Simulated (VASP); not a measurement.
# As in VASP: notebook

The runs below take As through single point, relaxation of the atoms, with PBE+D3(BJ).

All numbers are computed with VASP 6.6.1; they aren't measurements. Logs are shortened: lines on timing, memory, paths and dates and some standing lists are left out, and cuts for length are marked.

### 1 The cell of the first run

The cell holds a slab with vacuum, 4 atoms: a = 3.572 Å, b = 3.572 Å, c = 20.295 Å, α = 90.00°, β = 90.00°, γ = 120.00°.

### 2 Single point, PBE+D3(BJ) (layers slid over each other, then relaxed in part)

INCAR reads:

```
SYSTEM = As
ALGO = Normal
DIPOL = 0.5 0.5 0.365
EDIFF = 1E-6
ENCUT = 520
GGA = PE
IDIPOL = 3
ISIF = 2
ISMEAR = 0
IVDW = 12
LASPH = .TRUE.
LCHARG = .FALSE.
LDIPOL = .TRUE.
LREAL = .FALSE.
LWAVE = .FALSE.
NBANDS = 18
NELM = 60
PREC = Accurate
SIGMA = 0.05
```

KPOINTS reads:

```
k-points
0
G
  9 9 1
  0 0 0
```

POSCAR reads:

```
As
1.0
    3.5716242768      0.0000000000      0.0000000000
   -1.7858121384      3.0931173565      0.0000000000
    0.0000000000      0.0000000000     20.2951239260
As
4
Direct
    0.3333333333      0.6666666667      0.2217281361
    0.6666666667      0.3333333334      0.2904869767
    0.6666666667      0.8333333333      0.4389410829
    0.3333333333      1.1666666666      0.5076997171
```

Potentials or basis: VASP PAW PBE potentials, release 64 (As).

Started as:

```sh
cat potpaw_PBE.64/As/POTCAR > POTCAR
mpirun -np 1 vasp_std > vasp.out
```

OUTCAR:

```text
SYSTEM = As
   EDIFF = 1E-6
   ENCUT = 520
   GGA = PE
   ISIF = 2
   ISMEAR = 0
   IVDW = 12
   LASPH = .TRUE.
   LREAL = .FALSE.
   NELM = 60
   PREC = Accurate
 IVDW          = 12

 ion  position               nearest neighbor table
   1  0.333  0.667  0.222-   2 2.49   2 2.49   2 2.49
   2  0.667  0.333  0.290-   1 2.49   1 2.49   1 2.49
   3  0.667  0.833  0.439-   4 2.49   4 2.49   4 2.49
   4  0.333  0.167  0.508-   3 2.49   3 2.49   3 2.49

  LATTYP: Found a hexagonal cell.
 ALAT       =     3.5716242768
 C/A-ratio  =     5.6823233221

  Lattice vectors:

 A1 = (   3.5716242768,   0.0000000000,   0.0000000000)
 A2 = (  -1.7858121384,   3.0931173565,   0.0000000000)
 A3 = (   0.0000000000,   0.0000000000,  20.2951239260)

Analysis of symmetry for initial positions (statically):
=====================================================================
 Subroutine PRICEL returns:
 Original cell was already a primitive cell.

 Routine SETGRP: Setting up the symmetry group for a
 hexagonal supercell.

 Subroutine GETGRP returns: Found  4 space group operations
 (whereof  2 operations were pure point group operations)
 out of a pool of 24 trial point group operations.

The static configuration has the point symmetry C_1h.
 The point group associated with its full space group is C_2v.

Analysis of symmetry for dynamics (positions and initial velocities):
=====================================================================
 Subroutine PRICEL returns:
 Original cell was already a primitive cell.

 Routine SETGRP: Setting up the symmetry group for a
 hexagonal supercell.

 Subroutine GETGRP returns: Found  4 space group operations
 (whereof  2 operations were pure point group operations)
 out of a pool of 24 trial point group operations.

The dynamic configuration has the point symmetry C_1h.
 The point group associated with its full space group is C_2v.

 Subroutine INISYM returns: Found  4 space group operations
 (whereof  2 operations are pure point group operations),
 and found     1 'primitive' translations

----------------------------------------------------------------------------------------

                                     Primitive cell

  volume of cell :     224.2094

  direct lattice vectors                    reciprocal lattice vectors
     3.571624277  0.000000000  0.000000000     0.279984658  0.161649217  0.000000000
    -1.785812138  3.093117357  0.000000000     0.000000000  0.323298435  0.000000000
     0.000000000  0.000000000 20.295123926     0.000000000  0.000000000  0.049272919

  length of vectors
     3.571624277  3.571624277 20.295123926     0.323298435  0.323298435  0.049272919

  position of ions in fractional coordinates (direct lattice)
     0.333333333  0.666666667  0.221728136
     0.666666667  0.333333333  0.290486977
     0.666666667  0.833333333  0.438941083
     0.333333333  0.166666667  0.507699717

  ion indices of the primitive-cell ions
   primitive index   ion index
                 1           1
                 2           2
                 3           3
                 4           4

----------------------------------------------------------------------------------------

 KPOINTS: k-points

Automatic generation of k-mesh.
 Grid dimensions read from file:
 generate k-points for:    9    9    1

 Generating k-lattice:

  Cartesian coordinates                     Fractional coordinates (reciprocal lattice)
     0.031109406  0.017961024  0.000000000     0.111111111  0.000000000  0.000000000
     0.000000000  0.035922048  0.000000000     0.000000000  0.111111111  0.000000000
     0.000000000  0.000000000  0.049272919     0.000000000  0.000000000  1.000000000

  Length of vectors
     0.035922048  0.035922048  0.049272919

  Shift w.r.t. Gamma in fractional coordinates (k-lattice)
     0.000000000  0.000000000  0.000000000

 Subroutine IBZKPT returns following result:
 ===========================================

 Found     25 irreducible k-points:

 Following reciprocal coordinates:
            Coordinates               Weight
  0.000000  0.000000  0.000000      1.000000
  0.111111  0.000000  0.000000      2.000000
  0.000000  0.111111  0.000000      4.000000
  0.222222 -0.000000  0.000000      2.000000
  0.000000  0.222222  0.000000      4.000000
  0.333333  0.000000  0.000000      2.000000
[... 16 lines left out ...]
 -0.222222 -0.444444  0.000000      4.000000
  0.444444  0.333333  0.000000      4.000000
   k-points           NKPTS =     25   k-points in BZ     NKDIM =     25   number of bands    NBANDS=     18
   number of dos      NEDOS =    301   number of ions     NIONS =      4
   total plane-waves  NPLWV = 125440
   dimension x,y,z NGX =    28 NGY =   28 NGZ =  160
   dimension x,y,z NGXF=    56 NGYF=   56 NGZF=  320
   ions per type =               4
   NGX,Y,Z   is equivalent  to a cutoff of  13.03, 13.03, 13.11 a.u.
   NGXF,Y,Z  is equivalent  to a cutoff of  26.07, 26.07, 26.21 a.u.
 SYSTEM =  As
   PREC   = accura    normal or accurate (medium, high low for compatibility)
   ISTART =      0    job   : 0-new  1-cont  2-samecut
   ICHARG =      2    charge: 1-file 2-atom 10-const
   ISPIN  =      1    spin polarized calculation?
   LNONCOLLINEAR =      F non collinear calculations
   LSORBIT =      F    spin-orbit coupling
   LASPH  =      T    aspherical Exc in radial PAW
   ENCUT  =  520.0 eV  38.22 Ry    6.18 a.u.   6.64  6.64 37.74*2*pi/ulx,y,z
   NELM   =     60;   NELMIN=  2; NELMDL= -5     # of ELM steps
   EDIFF  = 0.1E-05   stopping-criterion for ELM
   LREAL  =      F    real-space projection
   EDIFFG = 0.1E-04   stopping-criterion for IOM
   NSW    =      0    number of steps for IOM
   IBRION =     -1    ionic relax: 0-MD 1-quasi-New 2-CG
   NFREE  =      0    steps in history (QN), initial steepest desc. (CG)
   ISIF   =      2    stress and relaxation
   ISYM   =      2    0-nonsym 1-usesym 2-fastsym
   POTIM  = 0.5000    time-step for ionic-motion
   TEBEG  =    0.0;   TEEND  =   0.0 temperature during run
   PSTRESS=    0.0 pullay stress
   NELECT =      20.0000    total number of electrons
   NUPDOWN=      -1.0000    fix difference up-down
   EMIN   =  10.00;   EMAX   =-10.00  energy-range for DOS
   EFERMI =   0.00;   METHOD = LEGACY
   ISMEAR =     0;   SIGMA  =   0.05  broadening in eV -4-tet -1-fermi 0-gaus
   EFERMI_NEDOS =   21; number of points for ismear=-14 and -15
   IALGO  =     38    algorithm
   IMIX   =      4    mixing-type and parameters
     AMIX     =   0.40;   BMIX     =  1.00
     AMIX_MAG =   1.60;   BMIX_MAG =  1.00
  volume/ion in A,a.u.               =      56.05       378.26
  Fermi-wavevector in a.u.,A,eV,Ry     =   0.731476  1.382290  7.279898  0.535057
  Thomas-Fermi vector in A             =   1.823703
   LORBIT       =      0    0 simple, 1 ext, 2 COOP (PROOUT), +10 PAW based schemes
   GGA     = PE    functional components
   LHFCALC =     F    Hartree Fock is set to
   AEXX    =    0.0000 exact exchange contribution
   IVDW    =    12    specifies the selected vdW correction
   LEPSILON=     F    determine dielectric tensor
   LRPA    =     F    only Hartree local field effects (RPA)
 non-spin polarized calculation
 Gauss-broadening in eV      SIGMA  =   0.05
  energy-cutoff  :      520.00
  volume of cell :      224.21
 maximum number of plane-waves:      6099
   NGX = 13   NGY = 13   NGZ = 75

 dipolmoment           0.000000      0.000000      0.000103 electrons x Angstroem

 number of electron      20.0000001 magnetization

 dipolmoment           0.000000      0.000000     -0.000030 electrons x Angstroem

 Free energy of the ion-electron system (eV)
  ---------------------------------------------------
  ext. energy  EPLUGINS =         0.00000000
  ---------------------------------------------------
  free energy    TOTEN  =       -18.59454347 eV

  energy without entropy =      -18.59454347  energy(sigma->0) =      -18.59454347

 E-fermi :  -0.8134     XC(G=0):  -4.6133

 val. band max:       -1.0482651889   @ k =   0.1111   0.0000   0.0000
 cond. band min:      -0.3688993830   @ k =   0.3333   0.0000   0.0000
 fundamental gap:      0.6793658059
 Fermi energy:        -0.8134305719

 k-point     1 :       0.0000    0.0000    0.0000
  band No.  band energies     occupation
      1     -15.3216      2.00000
      2     -15.1526      2.00000
      3      -9.3448      2.00000
      4      -8.3987      2.00000
      5      -2.9981      2.00000
      6      -1.6426      2.00000
[... 10 lines left out ...]
     17       3.2830      0.00000
     18       3.5166      0.00000

 k-point     2 :       0.1111    0.0000    0.0000
  band No.  band energies     occupation
      1     -15.1538      2.00000
      2     -14.9846      2.00000
      3      -9.2898      2.00000
      4      -8.3957      2.00000
      5      -3.2062      2.00000
      6      -2.8506      2.00000
[... 10 lines left out ...]
     17       3.5021      0.00000
     18       3.7283      0.00000

 k-point     3 :       0.0000    0.1111    0.0000
  band No.  band energies     occupation
      1     -15.1530      2.00000
      2     -14.9852      2.00000
      3      -9.2796      2.00000
      4      -8.4068      2.00000
      5      -3.2093      2.00000
      6      -2.9446      2.00000
[... 10 lines left out ...]
     17       3.5046      0.00000
     18       3.7351      0.00000

 k-point     4 :       0.2222   -0.0000    0.0000
  band No.  band energies     occupation
      1     -14.6598      2.00000
      2     -14.4897      2.00000
      3      -9.2636      2.00000
      4      -8.5691      2.00000
      5      -4.8686      2.00000
      6      -4.3858      2.00000
[... 375 lines left out ...]
      4     -10.7293      2.00000
      5      -5.6833      2.00000
      6      -5.6819      2.00000
[... 10 lines left out ...]
     17       5.8225      0.00000
     18       5.8423      0.00000

 k-point    23 :      -0.2222   -0.4444    0.0000
  band No.  band energies     occupation
      1     -12.4829      2.00000
      2     -12.4076      2.00000
      3     -10.8451      2.00000
      4     -10.7417      2.00000
      5      -5.7598      2.00000
      6      -5.6466      2.00000
[... 10 lines left out ...]
     17       5.8381      0.00000
     18       6.2146      0.00000

 k-point    24 :       0.4444    0.3333    0.0000
  band No.  band energies     occupation
      1     -12.5049      2.00000
      2     -12.3888      2.00000
      3     -10.8136      2.00000
      4     -10.7717      2.00000
      5      -5.7531      2.00000
      6      -5.6474      2.00000
[... 10 lines left out ...]
     17       5.8951      0.00000
     18       5.9771      0.00000

 [... further k-points ...]

------------------------ aborting loop because EDIFF is reached ----------------------------------------

 vacuum level on the upper side and lower side of the slab       (xc-potential included)        -0.187        -0.189

 Edisp (eV)   -1.13291

 E8    (eV) :    -0.4959

  FORCE on cell =-STRESS in cart. coord.  units (eV):
  Direction    XX          YY          ZZ          XY          YZ          ZX
  --------------------------------------------------------------------------------------
  -------------------------------------------------------------------------------------
  Total       0.41226     0.77381     0.23328    -0.31312     0.00000     0.00000
  in kB       2.94593     5.52957     1.66699    -2.23750     0.00000     0.00000
  external pressure =        3.38 kB  Pullay stress =        0.00 kB

 VOLUME and BASIS-vectors are now :
 -----------------------------------------------------------------------------
  energy-cutoff  :      520.00
  volume of cell :      224.21
      direct lattice vectors                 reciprocal lattice vectors
     3.571624277  0.000000000  0.000000000     0.279984658  0.161649217  0.000000000
    -1.785812138  3.093117357  0.000000000     0.000000000  0.323298435  0.000000000
     0.000000000  0.000000000 20.295123926     0.000000000  0.000000000  0.049272919

 POSITION                                       TOTAL-FORCE (eV/Angst)
 -----------------------------------------------------------------------------------
     -0.00000      2.06208      4.50000        -0.007200     -0.004157     -0.090037
      1.78581      1.03104      5.89547         0.007200      0.004157      0.091730
      0.89291      2.57760      8.90836         0.007200      0.004157     -0.091730
      0.89291      0.51552     10.30383        -0.007200     -0.004157      0.090037
 -----------------------------------------------------------------------------------
    total drift:                                0.000065      0.000038     -0.001932

  FREE ENERGIE OF THE ION-ELECTRON SYSTEM (eV)
  ---------------------------------------------------
  free  energy   TOTEN  =       -19.7274490428 eV

  energy  without entropy=      -19.7274490428  energy(sigma->0) =      -19.72744904

 vacuum level on the upper side and lower side of the slab         3.649         3.649
```

Run time: 5 min. Hardware: 1 thread of Intel Xeon 8259CL, shared host; peak memory 0.37 GiB.

What came out:

```yaml
Free_energy: -19.7274 eV
Largest_force: 0.092 eV/Å
Band_gap_on_the_k_mesh: 0.68 eV (least direct gap 1.33 eV)
Dispersion_energy_per_atom: -0.283 eV
```

Forces in eV/Å, atoms in the order of the input:
```
As  -0.007 -0.004 -0.090
As   0.007  0.004  0.092
As   0.007  0.004 -0.092
As  -0.007 -0.004  0.090
```

Levels at points of the mesh, in eV from the valence-band top:
| k point | band 8 | band 9 | band 10 | band 11 | band 12 | band 13 |
| --- | --- | --- | --- | --- | --- | --- |
| (0.00, 0.00, 0.00) | -0.48 | -0.42 | -0.16 | 1.42 | 2.18 | 2.84 |

Caveat: the cell differs from its parent crystal (layers slid over each other, then relaxed in part).

### 3 Relaxation of the atoms, PBE+D3(BJ) (layers slid over each other)

INCAR reads:

```
SYSTEM = As
ALGO = Normal
DIPOL = 0.5 0.5 0.374
EDIFF = 1E-6
EDIFFG = -0.003
ENCUT = 520
GGA = PE
IBRION = 2
IDIPOL = 3
ISIF = 2
ISMEAR = 0
IVDW = 12
LASPH = .TRUE.
LCHARG = .FALSE.
LDIPOL = .TRUE.
LREAL = .FALSE.
LWAVE = .FALSE.
NELM = 80
NSW = 40
PREC = Accurate
SIGMA = 0.05
```

KPOINTS is that of step 2.

POSCAR reads:

```
As
1.0
    3.5716242768      0.0000000000      0.0000000000
   -1.7858121384      3.0931173565      0.0000000000
    0.0000000000      0.0000000000     20.2951239260
As
4
Selective dynamics
Direct
    0.3333333333      0.6666666667      0.2217281361  F F F
    0.6666666667      0.3333333333      0.2905484699  F F T
    0.6666666667      0.8333333333      0.4565694121  F F T
    0.3333333333      1.1666666667      0.5253900207  F F T
```

Potentials or basis: VASP PAW PBE potentials, release 64 (As).

Started as:

```sh
cat potpaw_PBE.64/As/POTCAR > POTCAR
mpirun -np 1 vasp_std > vasp.out
```

Run time: 29 min. Hardware: 1 thread of Intel Xeon Platinum 8259CL at 2.50GHz (Skylake/Cascade Lake), shared host; peak memory 0.39 GiB.

Results (log left out):

```
Free energy                : -19.7281 eV
Energy gained by relaxing  : 4.0 meV/atom
Ionic steps                : 30
Band gap on the k mesh     : 0.69 eV (least direct gap 1.34 eV)
Dispersion energy per atom : -0.283 eV
```

The path:
```csv
step,energy change (eV),largest force on free atoms (eV/Å),pressure (GPa)
1,0.0000,0.1465,0.12
2,-0.0012,0.0655,-0.01
3,-0.0012,0.0786,-0.02
4,-0.0015,0.0494,-0.03
5,-0.0016,0.0479,-0.03
6,-0.0018,0.0487,-0.03
7,-0.0026,0.0500,-0.02
8,-0.0040,0.0525,-0.01
9,-0.0066,0.0567,0.02
10,-0.0110,0.0634,0.08
11,-0.0158,0.0673,0.23
12,-0.0060,0.4980,0.00
13,-0.0160,0.0106,0.20
14,-0.0160,0.0115,0.20
15,-0.0160,0.0365,0.23
16,-0.0160,0.0095,0.21
17,-0.0160,0.0372,0.24
18,-0.0160,0.0130,0.22
19,-0.0161,0.0112,0.22
20,-0.0161,0.0191,0.21
21,-0.0161,0.0186,0.21
22,-0.0161,0.0168,0.21
23,-0.0161,0.0109,0.21
24,-0.0161,0.0065,0.23
25,-0.0161,0.0061,0.23
26,-0.0161,0.0052,0.23
27,-0.0161,0.0035,0.24
28,-0.0161,0.0041,0.25
29,-0.0161,0.0030,0.24
30,-0.0161,0.0028,0.24
```

Final structure:
```yaml
crystal:
  lattice:
    - [3.57162, 0.00000, 0.00000]
    - [-1.78581, 3.09312, 0.00000]
    - [0.00000, 0.00000, 20.29512]
  atoms:
    - { symbol: As, position: [0.33333, 0.66667, 0.22173] }
    - { symbol: As, position: [0.66667, 0.33333, 0.29082] }
    - { symbol: As, position: [0.66667, 0.83333, 0.43897] }
    - { symbol: As, position: [0.33333, 0.16667, 0.50806] }
```

Levels at points of the mesh, in eV from the valence-band top:
```
           k point  band 6  band 7  band 8  band 9  band 10  band 11  band 12  band 13  band 14
(0.00, 0.00, 0.00)   -0.56   -0.49   -0.44   -0.38    -0.17     1.45     2.23     2.85     2.97
```

Caveat: the cell differs from its parent crystal (layers slid over each other).
